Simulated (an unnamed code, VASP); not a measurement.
One calculation of Re, two programs

```
Re
1.0
     0.00000    1.92915    1.92915
     1.92915    0.00000    1.92915
     1.92915    1.92915    0.00000
Re
1
Direct
  0.00000 0.00000 0.00000
```

Alike in both runs: functional LDA; k mesh 8 × 8 × 8; occupations gaussian, width 0.1 eV; no spin polarisation.

The unnamed code relaxed the structure, and its values are those at the end. VASP's run is a single point on that final structure, the one shown.

|  | VASP | unnamed code |
| --- | --- | --- |
| version | VASP 6.6.1 | unnamed code |
| potentials or method | VASP PAW LDA potentials, release 64 (Re), cutoff 600 eV | scalar-relativistic, plane waves, PAW |
| valence electrons in the cell | 7 | 15 |

|  | VASP | unnamed code | unnamed code less VASP |
| --- | --- | --- | --- |
| gap on the k mesh at the Fermi level (eV) | none | none | - |
| pressure (GPa) | 1.7 | 0.0 | -1.68 |

LDA's correlation is that of Perdew and Zunger in VASP and of Perdew and Wang (1992) in the unnamed code. A gap of «none» marks a metal or a gap that the smearing closes. VASP's potentials hold 7 valence electrons a cell and the unnamed code's 15, so a difference there can come from the potentials and not from the codes.

Neither program's run includes spin-orbit coupling.

Time and hardware:

- unnamed code: 1.9 s of wall time on 2 threads of an Intel Xeon Platinum 8259CL (Skylake/Cascade Lake), started by `dft run input.yaml --threads 2 --pin off --max-ram 5120MiB --backend cpu --events-out ev --progress --plain --runs-dir out`.

Each time is that of a single run on a shared host, so it is rough. The unnamed code's time covers its whole relaxation, of 5 steps. The unnamed code was a development build. These times show the scale of the cost.
